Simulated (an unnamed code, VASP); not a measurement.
One calculation of NbC, two programs

The input INCAR:

```
SYSTEM = NbC
ALGO = Normal ; EDIFF = 1E-7
EDIFFG = -0.002 ; ENCUT = 600
GGA_COMPAT = .FALSE. ; IBRION = 2
ISIF = 3 ; ISMEAR = 0
LASPH = .TRUE. ; LCHARG = .FALSE.
LREAL = .FALSE. ; LWAVE = .FALSE.
NELM = 120 ; NELMIN = 4
NSW = 100 ; PREC = Accurate
SIGMA = 0.1
```

Contents of KPOINTS:

```
k-points
0
G
  16 16 16
  0 0 0
```

The input POSCAR:

```
NbC
1.0
    0.0000000000      2.2138163759      2.2138163759
    2.2138163759      0.0000000000      2.2138163759
    2.2138163759      2.2138163759      0.0000000000
Nb C
1 1
Direct
    0.0000000000      0.0000000000      0.0000000000
    0.5000000000      0.5000000000      0.5000000000
```

Input for the unnamed code:

```yaml
crystal:
  lattice:
    - [0.0, 2.2138163759, 2.2138163759]
    - [2.2138163759, 0.0, 2.2138163759]
    - [2.2138163759, 2.2138163759, 0.0]
  atoms:
    - { symbol: Nb, position: [0.0, 0.0, 0.0] }
    - { symbol: C, position: [0.5, 0.5, 0.5] }
basis:
  ecutwfc: 420
kpoints:
  mp_grid: { grid: [16, 16, 16] }
hamiltonian:
  xc: lda
  pseudopotentials: { kind: paw, paw: { folder: soft_1 } }
scf:
  occupations: { method: gaussian, width: 0.1 }
output:
  forces: true
  stress: true
  eigenvalues: true
relax:
  adjacent_minimum: "off"
  f_tol: 0.002
  max_steps: 80
  cell: { stress_tol: 0.02 }
```

Alike in both runs: task relaxation of cell and atoms; functional LDA; k mesh 16 × 16 × 16; occupations gaussian, width 0.1 eV; no spin polarisation.

```csv
,VASP,unnamed code
version,VASP 6.6.1,unnamed code
potentials or method,"VASP PAW LDA potentials, release 64 (Nb_sv, C), cutoff 600 eV","scalar-relativistic, plane waves, PAW"
valence electrons in the cell,17,17
```

```tsv
	VASP	unnamed code	unnamed code less VASP
gap on the k mesh at the Fermi level, each at its own relaxed structure (eV)	none	none	-
relaxed volume (Å³/atom)	10.84	10.85	+0.001
relaxed cell length with the largest relative difference (Å)	3.130	3.130	+0.0001
```

LDA's correlation is that of Perdew and Zunger in VASP and of Perdew and Wang (1992) in the unnamed code. A gap of «none» marks a metal or a gap that the smearing closes.

Time and hardware:

|  | unnamed code | VASP |
| --- | --- | --- |
| wall time | 3.6 s | not given |
| run on | 2 threads | 1 core |
| processor | Intel Xeon 6975P-C (Granite Rapids) | Intel Xeon Platinum 8259CL (Skylake/Cascade Lake) |
| launch command | `dft run input.yaml --threads 2 --pin off --max-ram 5120MiB --backend cpu --events-out ev --progress --plain --runs-dir out` | `mpirun -np 1 vasp_std > vasp.out` |

Each run was timed once on a host shared with other jobs, which can slow it. The unnamed code's time covers its whole relaxation, of 4 steps. The unnamed code was a development build. These times show the scale of the cost.
